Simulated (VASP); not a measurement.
A run of VASP 6.6.1 is set up as follows.

INCAR

```
SYSTEM = Ge
ALGO = Normal
EDIFF = 1E-6
ENCUT = 500
GGA_COMPAT = .False.
ISIF = 2
ISMEAR = 1
LASPH = .True.
LCHARG = .True.
LELF = .True.
LREAL = .False.
LVHAR = .True.
LWAVE = .False.
NBANDS = 36
NELM = 120
PREC = Accurate
SIGMA = 0.1
```

The input KPOINTS:

```
k-points
0
Gamma
  7 7 4
  0 0 0
```

POSCAR

```
Ge
1.0
    3.9975860000      0.0000000000      0.0000000000
   -1.9987930000      3.4620110000      0.0000000000
    0.0000000000      0.0000000000      6.5993780000
Ge
4
Direct
    0.6666666667      0.3333333333      0.0629010000
    0.3333333333      0.6666666667      0.5629010000
    0.6666666667      0.3333333333      0.4370990000
    0.3333333333      0.6666666667      0.9370990000
```

Potentials or basis: VASP PAW LDA potentials, release 64 (Ge_d).

Command:

```sh
$ cat potpaw_LDA.64/Ge_d/POTCAR > POTCAR
$ mpirun -np 1 vasp_std > vasp.out
```

(1) Predict the pressure.

(2) Estimate the band gap on the k mesh.

## Answers

(1) -1.8 GPa.

(2) 0.17 eV (least direct gap 0.25 eV).

Timing: the LDA single point behind this (4 atoms in its input) took 1.9 min of wall time on one MPI rank of Intel Xeon 8481C. The host was shared with other jobs, which can slow a run.
